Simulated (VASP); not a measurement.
**CaF2: single point with LDA**

Crystal: CaF2.

```
Ca F
1.0
     0.04552    2.75376    2.75376
     2.75376    0.04552    2.75376
     2.75376    2.75376    0.04552
Ca F
1 2
Direct
  0.00000 0.00000 0.00000
  0.25000 0.25000 0.25000
  0.75000 0.75000 0.75000
```

```
Program                : VASP 6.6.1
Task                   : single point
Functional             : LDA
Potentials or basis    : VASP PAW LDA potentials, release 64 (Ca_sv, F)
Cutoff                 : 600 eV
k mesh                 : 6 × 6 × 6
Occupations            : gaussian, width 0.02 eV
Spin                   : no spin polarisation
Dipole correction      : no
Further INCAR settings : ALGO = Normal; EDIFF = 1e-06; NBANDS = 19
```

* Pressure: -6.1 GPa
* Largest force: 0.045 eV/Å
* Band gap on the k mesh: 6.91 eV (least direct gap 7.15 eV)

Forces on the atoms (eV/Å):
```
Ca   0.000  0.000  0.000
F   -0.026 -0.026 -0.026
F    0.026  0.026  0.026
```

Stress tensor (GPa, compression positive):
```
-6.09 -0.55 -0.55
-0.55 -6.09 -0.55
-0.55 -0.55 -6.09
```

Levels at points of the mesh, in eV from the valence-band top:
```csv
k point,band 10,band 11,band 12,band 13,band 14,band 15
"(0.00, 0.00, 0.00)",-0.27,-0.27,-0.24,6.91,9.04,9.04
"(0.50, 0.00, 0.00)",-1.27,-0.87,-0.84,9.21,9.32,9.66
"(0.50, 0.50, 0.00)",-0.41,-0.34,0.00,7.87,9.42,10.02
"(0.50, 0.50, 0.50)",-1.30,-0.84,-0.84,9.25,9.25,9.63
```

Run time: 43 s on 1 thread of Intel Xeon 8259CL, with other jobs on the host, peak memory 0.17 GiB.

Caveat: the cell stands under tension. A k mesh can miss the band edges.
